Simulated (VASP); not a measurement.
Set up this calculation in VASP 6.6.1, as the native input.

```
Task                   : single point
Functional             : r2SCAN
Potentials or basis    : VASP PAW PBE potentials, release 64 (Ni)
Cutoff                 : 520 eV
k mesh                 : 12 × 12 × 6
Occupations            : fermi-dirac, width 0.05 eV
Spin                   : collinear spin, antiferromagnetic start
Starting moments       : [2.0, -2.0] μB
Dipole correction      : no
Further INCAR settings : ALGO = Normal; EDIFF = 1e-06; NBANDS = 21
```

Ni:

```
Ni
1.0
     0.00000    1.76598    1.76598
     1.76598    0.00000    1.76598
     3.53196    3.53196    0.00000
Ni
2
Cartesian
  0.0000 0.0000 0.0000
  1.7660 1.7660 0.0000
```

These files were run (other wordings do the same):

POSCAR

```
Ni
1.0
    0.0000000000      1.7659800000      1.7659800000
    1.7659800000      0.0000000000      1.7659800000
    3.5319600000      3.5319600000      0.0000000000
Ni
2
Direct
    0.0000000000      0.0000000000      0.0000000000
    0.0000000000      0.0000000000      0.5000000000
```

INCAR.step1

```
SYSTEM = Ni
ALGO = Normal
EDIFF = 1E-4
ENCUT = 520
GGA = PE
ISMEAR = -1
ISPIN = 2
LASPH = .True.
LCHARG = .False.
LMAXMIX = 4
LREAL = .False.
LWAVE = .True.
MAGMOM = 2 -2
NBANDS = 21
NELM = 150
PREC = Accurate
SIGMA = 0.05
```

INCAR.step2

```
SYSTEM = Ni
ALGO = Normal
EDIFF = 1E-6
ENCUT = 520
ISIF = 2
ISMEAR = -1
ISPIN = 2
ISTART = 1
LASPH = .True.
LCHARG = .False.
LMAXMIX = 4
LMIXTAU = .True.
LORBIT = 11
LREAL = .False.
LWAVE = .False.
MAGMOM = 2 -2
METAGGA = R2SCAN
NBANDS = 21
NELM = 150
PREC = Accurate
SIGMA = 0.05
```

KPOINTS

```
k-points
0
Gamma
  12 12 6
  0 0 0
```

Potentials or basis: VASP PAW PBE potentials, release 64 (Ni).

The run is started by

```console
$ cat potpaw_PBE.64/Ni/POTCAR > POTCAR
$ cp INCAR.step1 INCAR
$ mpirun -np 1 vasp_std > vasp.out
$ cp INCAR.step2 INCAR
$ mpirun -np 1 vasp_std > vasp.out
```

Results of the run:

- Pressure: -9.3 GPa
- Band gap on the k mesh: zero (filled and empty bands overlap)
- Net moment: 0.00 μB per cell
- Site moments: Ni +0.50, -0.50 μB
- Valence electrons inside the program's atomic spheres: Ni 9.33

Caveat: the cell stands under tension; the antiferromagnetic order is the one typed at the start, and another may lie lower; the PAW data sets were made with another functional, which shifts forces and pressure a little.

Run time: 3.4 min on 1 thread of Intel(R) Xeon(R) 6975P-C (Granite Rapids) (shared host), peak memory 0.2 GiB.
